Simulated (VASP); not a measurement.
Wanted: the native input for a VASP 6.6.1 run.

```
Task                   : single point
Functional             : PBE
Potentials or basis    : VASP PAW PBE potentials, release 64 (Al, N)
Cutoff                 : 600 eV
k mesh                 : 12 × 12 × 7
Occupations            : fermi-dirac, width 0.02 eV
Spin                   : no spin polarisation
Dipole correction      : no
Further INCAR settings : ALGO = Normal; EDIFF = 1e-06; NBANDS = 16
```

The structure of AlN lies in POSCAR:

```
AlN
1.0
    3.1285881360      0.0000000000      0.0000000000
   -1.5642940680      2.7094368037      0.0000000000
    0.0000000000      0.0000000000      5.0169550000
Al N
2 2
Direct
    0.6666666700      0.3333333300      0.4972937591
    0.3333333300      0.6666666700      0.9992870000
    0.6666666700      0.3333333300      0.8807130000
    0.3333333300      0.6666666700      0.3807130000
```

One way to write it, as run:

INCAR

```
PREC     = Accurate       # precision mode
ENCUT    = 600            # plane-wave cutoff, eV
EDIFF    = 1E-6           # SCF threshold, eV
ISMEAR   = -1             # smearing method
SIGMA    = 0.02           # smearing width, eV
LREAL    = False          # projectors in reciprocal space
LASPH    = True           # aspherical terms in the spheres
NELM     = 120            # most SCF steps
ALGO     = Normal         # electronic algorithm
ISIF     = 2              # what is computed and relaxed
LWAVE    = False          # write WAVECAR
LCHARG   = False          # write CHGCAR
GGA      = PE             # functional
NBANDS   = 16             # bands
GGA_COMPAT= False
```

KPOINTS

```
Automatic mesh
0
Gamma
  12 12 7
```

Potentials or basis: VASP PAW PBE potentials, release 64 (Al, N).

Run with:

```sh
$ cat potpaw_PBE.64/Al/POTCAR potpaw_PBE.64/N/POTCAR > POTCAR
$ mpirun -np 1 vasp_std > vasp.out
```

It gave:

The pressure is -0.1 GPa, the largest force is 0.196 eV/Å and the band gap on the k mesh is 4.04 eV.

Wall time 66 s on 1 thread of Intel(R) Xeon(R) Platinum 8259CL CPU @ 2.50GHz (Skylake/Cascade Lake), with other jobs on the host, peak memory 0.23 GiB.
